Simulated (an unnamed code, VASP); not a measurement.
**Two plane-wave programs on NaCl**

```
CELL_PARAMETERS angstrom
0.00000 2.73220 2.73220
2.73220 0.00000 2.73220
2.73220 2.73220 0.00000
ATOMIC_POSITIONS crystal
Na 0.00000 0.00000 0.00000
Cl 0.50000 0.50000 0.50000
```

Alike in both runs: functional LDA; k mesh 8 × 8 × 8; occupations gaussian, width 0.02 eV; no spin polarisation.

The unnamed code relaxed the structure, and its values are those at the end. VASP's run is a single point on that final structure, the one shown.

|  | VASP | unnamed code |
| --- | --- | --- |
| version | VASP 6.6.1 | unnamed code |
| potentials or method | VASP PAW LDA potentials, release 64 (Na_pv, Cl) | scalar-relativistic, plane waves, PAW |
| plane-wave cutoff (eV) | 520 | 420 |
| valence electrons in the cell | 14 | 16 |

```csv
,VASP,unnamed code,unnamed code less VASP
gap on the k mesh at the Fermi level (eV),5.08,5.07,-0.007
least direct gap on the mesh (eV),5.08,5.07,-0.007
pressure (GPa),0.0,0.0,-0.04
```

LDA's correlation is that of Perdew and Zunger in VASP and of Perdew and Wang (1992) in the unnamed code. VASP's potentials hold 14 valence electrons a cell and the unnamed code's 16, so a difference there can come from the potentials and not from the codes.

Run times:

|  | unnamed code | VASP |
| --- | --- | --- |
| wall time | 2.4 s | not given |
| run on | 1 thread | 1 core |
| processor | Arm Neoverse V1 | Intel Xeon Platinum 8488C (Sapphire Rapids) |
| launch command | `dft run input.yaml --threads 1 --pin off --max-ram 2560MiB --backend cpu --events-out ev --progress --plain --runs-dir out` | `mpirun -np 1 vasp_std > vasp.out` |

Each time is that of a single run on a host shared with other jobs, which can slow it. The unnamed code's time covers its whole relaxation, of 2 steps. The unnamed code was a development build.
